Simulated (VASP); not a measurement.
# Pd: relaxation of the atoms with PBEsol

The system is Pd, a slab with vacuum.

```xyz
6
Lattice="2.7400 0.0000 0.0000 -1.3700 2.3729 0.0000 0.0000 0.0000 26.1861" Properties=species:S:1:pos:R:3 pbc="T T T"
Pd    1.3700    0.7910    7.5000
Pd    0.0000    1.5820    9.7372
Pd    0.0000    0.0000   11.9744
Pd    1.3700    0.7910   14.2117
Pd    0.0000    1.5820   16.4489
Pd    0.0000    0.0000   18.6861
```

| Property | Result |
| --- | --- |
| Program | VASP 6.6.1 |
| Task | relaxation of the atoms |
| Functional | PBEsol |
| Potentials or basis | VASP PAW PBE potentials, release 64 (Pd) |
| Cutoff | 450 eV |
| k mesh | 15 × 15 × 1 |
| Occupations | gaussian, width 0.1 eV |
| Spin | no spin polarisation |
| Dipole correction | yes |
| Further INCAR settings | ALGO = Normal; EDIFF = 1e-07; NELMDL = -8; IBRION = 2; EDIFFG = -0.02; NSW = 80 |

* Energy gained by relaxing: 0.1 meV/atom
* Ionic steps: 4
* Largest force after relaxing: 0.014 eV/Å
* Band gap on the k mesh: zero (bands 30 and 31 overlap by 1.01 eV)

Forces on the atoms (eV/Å):
```
Pd   0.000  0.000  0.014
Pd   0.000  0.000  0.009
Pd   0.000  0.000  0.013
Pd   0.000  0.000 -0.013
Pd   0.000  0.000 -0.009
Pd   0.000  0.000 -0.014
```

The path:
```tsv
step	energy change (eV)	largest force (eV/Å)	pressure (GPa)
1	0.0000	0.0939	-1.65
2	-0.0006	0.0304	-1.68
3	-0.0007	0.0322	-1.68
4	-0.0008	0.0138	-1.68
```

Final structure:
```
Pd
1.0
     2.74002    0.00000    0.00000
    -1.37001    2.37293    0.00000
     0.00000    0.00000   26.18609
Pd
6
Direct
  0.66667 0.33333 0.28633
  0.33333 0.66667 0.37212
  0.00000 0.00000 0.45730
  0.66667 0.33333 0.54270
  0.33333 0.66667 0.62788
  0.00000 0.00000 0.71367
```

Levels at points of the mesh, in eV from the Fermi level:
```csv
k point,band 25,band 26,band 27,band 28,band 29,band 30,band 31,band 32,band 33,band 34
"(0.00, 0.00, 0.00)",-1.22,-1.22,-0.98,-0.98,-0.84,-0.61,-0.61,-0.22,-0.22,-0.04
```

It took 13 min on 1 thread of Oxide Virtual Turin-like Processor, on a shared host, peak memory 0.29 GiB.

Caveat: the PAW data sets were made with another functional, which shifts forces and pressure a little.
